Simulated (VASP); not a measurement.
Input of a VASP 6.6.1 run:

INCAR

```
SYSTEM = Yb3InC
ALGO = All ; EDIFF = 1E-6
ENCUT = 800 ; GGA = PE
GGA_COMPAT = .False. ; ISEARCH = 1
ISIF = 2 ; ISMEAR = -1
KPAR = 4 ; LASPH = .True.
LCHARG = .True. ; LMAXMIX = 6
LREAL = .False. ; LVHAR = .True.
LWAVE = .False. ; NBANDS = 52
NELM = 300 ; PREC = Accurate
SIGMA = 0.15
```

Contents of KPOINTS:

```
k-points
0
Gamma
  3 3 3
  0 0 0
```

File POSCAR:

```
Yb3InC
1.0
    5.0632500000      0.0000000000      0.0000000000
    0.0000000000      5.0632500000      0.0000000000
    0.0000000000      0.0000000000      5.0632500000
Yb In C
3 1 1
Direct
    0.5000000000      0.0000000000      0.5000000000
    0.5000000000      0.5000000000      0.0000000000
    0.0000000000      0.5000000000      0.5000000000
    0.0000000000      0.0000000000      0.0000000000
    0.5000000000      0.5000000000      0.5000000000
```

Potentials or basis: VASP PAW PBE potentials, release 64 (Yb, In_d, C).

Launch:

```sh
$ cat potpaw_PBE.64/Yb/POTCAR potpaw_PBE.64/In_d/POTCAR potpaw_PBE.64/C/POTCAR > POTCAR
$ mpirun -np 4 vasp_std > vasp.out
```

Q: Estimate the band gap on the k mesh.

A: Zero (an odd number of electrons rules out a gap without spin polarisation).

Q: Estimate the pressure.

A: -3.7 GPa.

Caveat: the k points lie up to 0.41 Å⁻¹ apart, too coarse for converged energies and pressures of a metal; spin-orbit coupling is left out, which moves the levels of the heavy elements. Spin polarisation is off, so any magnetic state and its effect on volume and gap are missing.

Time and hardware: the PBE single point behind this (5 atoms in its input) took 2.3 min of wall time on 4 MPI ranks of Intel Xeon Platinum 8488C (Sapphire Rapids). The host was shared, so the time is rough.
